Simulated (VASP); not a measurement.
# MoS2 (R3m) in VASP: further runs, part 2 of 2

VASP 6.6.1. Earlier steps stand in the parts before.

### Step 4. Relaxation of cell and atoms, revPBE+D3(BJ)

This run uses another cell than the first one, of 17.73 Å³/atom.

Contents of INCAR:

```
PREC     = Accurate       # precision mode
ENCUT    = 600            # plane-wave cutoff, eV
EDIFF    = 1E-7           # SCF threshold, eV
ISMEAR   = -1             # smearing method
SIGMA    = 0.05           # smearing width, eV
LREAL    = False          # projectors in reciprocal space
LASPH    = True           # aspherical terms in the spheres
NELM     = 100            # most SCF steps
ALGO     = Normal         # electronic algorithm
ISIF     = 3              # what is computed and relaxed
LWAVE    = False          # write WAVECAR
LCHARG   = False          # write CHGCAR
GGA      = RE             # functional
IVDW     = 12             # dispersion correction
IBRION   = 2              # ionic algorithm
NSW      = 60             # ionic steps
EDIFFG   = -0.01          # ionic threshold
```

Contents of KPOINTS:

```
regular mesh
0
Gamma
  10 10 10
```

Contents of POSCAR:

```
MoS2
1.0
    1.5800000000      0.9122134253      6.1500000000
   -1.5800000000      0.9122134253      6.1500000000
    0.0000000000     -1.8244268506      6.1500000000
Mo S
1 2
Direct
    0.0000000000      0.0000000000      0.0000000000
    0.4170000000      0.4170000000      0.4170000000
    0.2500000000      0.2500000000      0.2500000000
```

Potentials or basis: VASP PAW PBE potentials, release 64 (Mo_sv, S).

The run is started by

```
$ cat potpaw_PBE.64/Mo_sv/POTCAR potpaw_PBE.64/S/POTCAR > POTCAR
$ mpirun -np 1 vasp_std > vasp.out
```

OUTCAR:

```text
PREC = Accurate
   ENCUT = 600
   EDIFF = 1E-7
   ISMEAR = -1
   LREAL = False
   LASPH = True
   NELM = 100
   ISIF = 3
   GGA = RE
   IVDW = 12
   IBRION = 2
   NSW = 60
   EDIFFG = -0.01
 IVDW          = 12

 ion  position               nearest neighbor table
   1  0.000  0.000  0.000-   3 2.39   3 2.39   3 2.39   2 2.39   2 2.39   2 2.39
   2  0.417  0.417  0.417-   1 2.39   1 2.39   1 2.39
   3  0.250  0.250  0.250-   1 2.39   1 2.39   1 2.39

  LATTYP: Found a trigonal (rhomboedric) cell.
 ALAT       =     6.4149071181
 COS(alpha) =     0.8786713335

  Lattice vectors:

 A1 = (   1.5800000000,   0.9122134253,   6.1500000000)
 A2 = (  -1.5800000000,   0.9122134253,   6.1500000000)
 A3 = (   0.0000000000,  -1.8244268506,   6.1500000000)

Analysis of symmetry for initial positions (statically):
=====================================================================
 Subroutine PRICEL returns:
 Original cell was already a primitive cell.

 Routine SETGRP: Setting up the symmetry group for a
 trigonal (rhombohedral) supercell.

 Subroutine GETGRP returns: Found  6 space group operations
 (whereof  6 operations were pure point group operations)
 out of a pool of 12 trial point group operations.

The static configuration has the point symmetry C_3v.

[... 161 lines left out ...]
  free energy    TOTEN  =       -20.67594504 eV

  energy without entropy =      -20.67594434  energy(sigma->0) =      -20.67594469

------------------------ aborting loop because EDIFF is reached ----------------------------------------

 Edisp (eV)   -2.49814

 E8    (eV) :    -1.6887
[... 108 lines left out ...]
  FREE ENERGIE OF THE ION-ELECTRON SYSTEM (eV)
  ---------------------------------------------------
  free  energy   TOTEN  =       -23.1919599593 eV

  energy  without entropy=      -23.1919595334  energy(sigma->0) =      -23.19195975

[... ionic steps 4 to 15 ...]

--------------------------------------- Ionic step       16  -------------------------------------------

 number of electron      26.0000001 magnetization

------------------------ aborting loop because EDIFF is reached ----------------------------------------
[... 77 lines left out ...]
--------------------------------------- Ionic step       18  -------------------------------------------

 number of electron      26.0000000 magnetization

 Free energy of the ion-electron system (eV)
  ---------------------------------------------------
  ext. energy  EPLUGINS =         0.00000000
  ---------------------------------------------------
  free energy    TOTEN  =       -20.52198420 eV

  energy without entropy =      -20.52197014  energy(sigma->0) =      -20.52197717

 E-fermi :   9.2334     XC(G=0): -11.2830

 val. band max:        8.9622924407   @ k =   0.5000   0.5000   0.5000
 cond. band min:       9.5776049126   @ k =  -0.2000   0.2000   0.0000
 fundamental gap:      0.6153124719
 Fermi energy:         9.2334240522

 k-point     1 :       0.0000    0.0000    0.0000
  band No.  band energies     occupation
      1     -52.7813      2.00000
      2     -26.9610      2.00000
      3     -26.6984      2.00000
      4     -26.6984      2.00000
      5      -6.6008      2.00000
      6      -4.5542      2.00000
[... 457 lines left out ...]
      4     -26.8005      2.00000
      5      -4.8304      2.00000
      6      -4.2440      2.00000
[... 9 lines left out ...]
     16      11.7692      0.00000
     17      12.4657      0.00000

 [... further k-points ...]

------------------------ aborting loop because EDIFF is reached ----------------------------------------

 Edisp (eV)   -2.71618

 E8    (eV) :    -1.8368
[... 26 lines left out ...]
  FREE ENERGIE OF THE ION-ELECTRON SYSTEM (eV)
  ---------------------------------------------------
  free  energy   TOTEN  =       -23.2381604380 eV

  energy  without entropy=      -23.2381463792  energy(sigma->0) =      -23.23815341

 reached required accuracy - stopping structural energy minimisation
```

It took 82 min on 1 thread of AMD EPYC 7R13 (Zen 3), shared host; peak memory 0.49 GiB.

Results:

| Property | Result |
| --- | --- |
| Free energy | -23.2382 eV |
| Relaxed volume | 16.40 Å³/atom |
| Relaxed cell | a = 6.064 Å, b = 6.064 Å, c = 6.064 Å, α = 29.94°, β = 29.94°, γ = 29.94° |
| Space group after relaxing (to 0.1 Å) | R3m (No. 160) |
| Energy gained by relaxing | 21.4 meV/atom |
| Ionic steps | 18 |
| Pressure after relaxing | 0.0 GPa |
| Largest force after relaxing | 0.003 eV/Å |
| Band gap on the k mesh | 0.62 eV (least direct gap 1.94 eV) |
| Dispersion energy per atom | -0.905 eV |

Forces on the atoms (eV/Å):
```
Mo   0.000  0.000  0.002
S    0.000  0.000 -0.003
S    0.000  0.000  0.001
```

Step by step:
| step | energy change (eV) | largest force (eV/Å) | pressure (GPa) | volume (Å³) |
| --- | --- | --- | --- | --- |
| 1 | 0.0000 | 0.5567 | -0.72 | 53.18 |
| 2 | -0.0179 | 0.1121 | -1.61 | 52.57 |
| 3 | -0.0179 | 0.1120 | -1.61 | 52.57 |
| 4 | -0.0267 | 0.3211 | 1.84 | 50.88 |
| 5 | -0.0271 | 0.2691 | 1.22 | 51.16 |
| 6 | -0.0385 | 0.2607 | 1.07 | 50.72 |
| 7 | -0.0593 | 0.2954 | 0.95 | 49.36 |
| 8 | -0.0606 | 0.3808 | 1.00 | 48.80 |
| 9 | -0.0586 | 0.4102 | -1.45 | 49.25 |
| 10 | -0.0636 | 0.1023 | -0.10 | 48.99 |
| 11 | -0.0637 | 0.0484 | 0.43 | 48.94 |
| 12 | -0.0638 | 0.0207 | 0.22 | 48.96 |
| 13 | -0.0639 | 0.0265 | -0.01 | 49.07 |
| 14 | -0.0639 | 0.0272 | -0.04 | 49.08 |
| 15 | -0.0640 | 0.0126 | 0.00 | 49.11 |
| 16 | -0.0640 | 0.0350 | 0.03 | 49.13 |
| 17 | -0.0641 | 0.0234 | 0.02 | 49.16 |
| 18 | -0.0641 | 0.0034 | -0.01 | 49.20 |

Final structure:
```cif
data_structure
_symmetry_space_group_name_H-M 'P 1'
_symmetry_Int_Tables_number 1
_cell_length_a 6.0639
_cell_length_b 6.0639
_cell_length_c 6.0639
_cell_angle_alpha 29.942
_cell_angle_beta 29.942
_cell_angle_gamma 29.942
_cell_volume 49.20
loop_
_atom_site_label
_atom_site_type_symbol
_atom_site_fract_x
_atom_site_fract_y
_atom_site_fract_z
_atom_site_occupancy
Mo1 Mo 0.00005 0.00005 0.00005 1
S1 S 0.42356 0.42356 0.42356 1
S2 S 0.24339 0.24339 0.24339 1
```

Caveat: the PAW data sets were made with another functional, which shifts forces and pressure a little. As with any semilocal functional, this revPBE gap is likely too small.

### Step 5. Relaxation of cell and atoms, revPBE+D4

This run uses another cell than the first one, of 17.73 Å³/atom.

Contents of INCAR:

```
SYSTEM = MoS2
  PREC = Accurate
  ENCUT = 600
  EDIFF = 1E-6
  ISMEAR = -1
  SIGMA = 0.05
  LREAL = .FALSE.
  LASPH = .TRUE.
  NELM = 60
  ALGO = Normal
  ISIF = 3
  LWAVE = .FALSE.
  LCHARG = .FALSE.
  GGA = RE
  IVDW = 13
  IBRION = 2
  NSW = 60
  EDIFFG = -0.01
```

Contents of KPOINTS:

```
regular mesh
0
G
  10 10 10
  0 0 0
```

POSCAR is that of step 4.

The run is started by

```
$ cat potpaw_PBE.64/Mo_sv/POTCAR potpaw_PBE.64/S/POTCAR > POTCAR
$ mpirun -np 1 vasp_std > vasp.out
```

Run time: 79 min. Hardware: 1 thread of AMD EPYC 7R13 (Zen 3), shared host; peak memory 0.49 GiB.

The run converged. Its results:

| Property | Result |
| --- | --- |
| Free energy | -23.0921 eV |
| Relaxed volume | 16.66 Å³/atom |
| Relaxed cell | a = 6.120 Å, b = 6.120 Å, c = 6.120 Å, α = 29.75°, β = 29.75°, γ = 29.75° |
| Space group after relaxing (to 0.1 Å) | R3m (No. 160) |
| Energy gained by relaxing | 14.2 meV/atom |
| Ionic steps | 23 |
| Pressure after relaxing | 0.0 GPa |
| Largest force after relaxing | 0.005 eV/Å |
| Band gap on the k mesh | 0.68 eV (least direct gap 1.98 eV) |
| Dispersion energy per atom | -0.842 eV |

Forces on the atoms (eV/Å):
```
Mo   0.000  0.000  0.005
S    0.000  0.000  0.000
S    0.000  0.000 -0.005
```

Step by step:
```tsv
step	energy change (eV)	largest force (eV/Å)	pressure (GPa)	volume (Å³)
1	0.0000	0.5126	-0.09	53.18
2	-0.0082	0.1616	-2.19	53.10
3	-0.0097	0.0838	-1.64	53.13
4	-0.0167	0.1891	0.82	51.78
5	-0.0168	0.1785	0.50	51.92
6	-0.0265	0.1610	0.42	51.43
7	-0.0389	0.3319	0.48	50.30
8	-0.0395	0.4097	0.54	49.96
9	-0.0401	0.2508	-0.78	49.82
10	-0.0424	0.0763	-0.17	49.89
11	-0.0425	0.0368	0.37	49.80
12	-0.0426	0.0201	0.14	49.84
13	-0.0426	0.0280	0.01	49.89
14	-0.0426	0.0200	0.02	49.88
15	-0.0426	0.0151	0.00	49.90
16	-0.0426	0.0280	-0.10	49.98
17	-0.0427	0.0228	-0.07	49.96
18	-0.0427	0.0179	-0.05	49.96
19	-0.0427	0.0136	0.02	49.97
20	-0.0427	0.0140	0.04	49.97
21	-0.0427	0.0138	0.01	49.97
22	-0.0427	0.0139	0.03	49.97
23	-0.0427	0.0050	0.02	49.98
```

Final structure:
```xyz
3
Lattice="1.5712 0.9071 5.8445 -1.5712 0.9071 5.8445 0.0000 -1.8143 5.8445" Properties=species:S:1:pos:R:3 pbc="T T T"
Mo    0.0000    0.0000    0.0012
S     0.0000    0.0000    7.4084
S     0.0000    0.0000    4.2852
```

Levels at points of the mesh, in eV from the valence-band top:
```tsv
k point	band 11	band 12	band 13	band 14	band 15	band 16
(0.00, 0.00, 0.00)	-2.42	-1.49	-0.97	1.82	1.82	2.31
(0.50, 0.00, 0.00)	-2.50	-1.69	-1.67	1.53	1.88	3.10
(0.50, 0.50, 0.00)	-3.30	-2.06	-1.49	1.45	2.05	2.86
(0.50, 0.50, 0.50)	-2.36	-2.36	0.00	1.98	1.98	2.07
```

Caveat: the PAW data sets were made with another functional, which shifts forces and pressure a little. A k mesh can miss the band edges.

### Step 6. Overview

```tsv
task	level	cell	cutoff (eV)	gap on the mesh (eV)	pressure (GPa)	relaxed volume (Å³/atom)	largest force (eV/Å)
single point	revPBE+D3(BJ)	a = 6.066 Å, angles 29.9°, 3 atoms, atomic positions A	520	0.62	-0.2	-	0.02
single point	revPBE+D4	a = 6.116 Å, angles 29.8°, 3 atoms, atomic positions B	520	0.68	-0.2	-	0.04
relaxation of cell and atoms	revPBE+D3(BJ)	relaxed from a = 6.415 Å, angles 28.5°, 3 atoms, atomic positions C	600	0.62	0.0	16.40	-
relaxation of cell and atoms	revPBE+D4	relaxed from a = 6.415 Å, angles 28.5°, 3 atoms, atomic positions C	600	0.68	0.0	16.66	0.01
```

Alike in all rows: potentials or basis VASP PAW PBE potentials, release 64 (Mo_sv, S); no spin polarisation; k mesh 10 × 10 × 10; smearing fermi-dirac 0.05 eV.

Caveats: the PAW data sets were made with another functional, which shifts forces and pressure a little.

Total energies depend on the potentials used, so only differences within one code and one set of settings carry meaning.
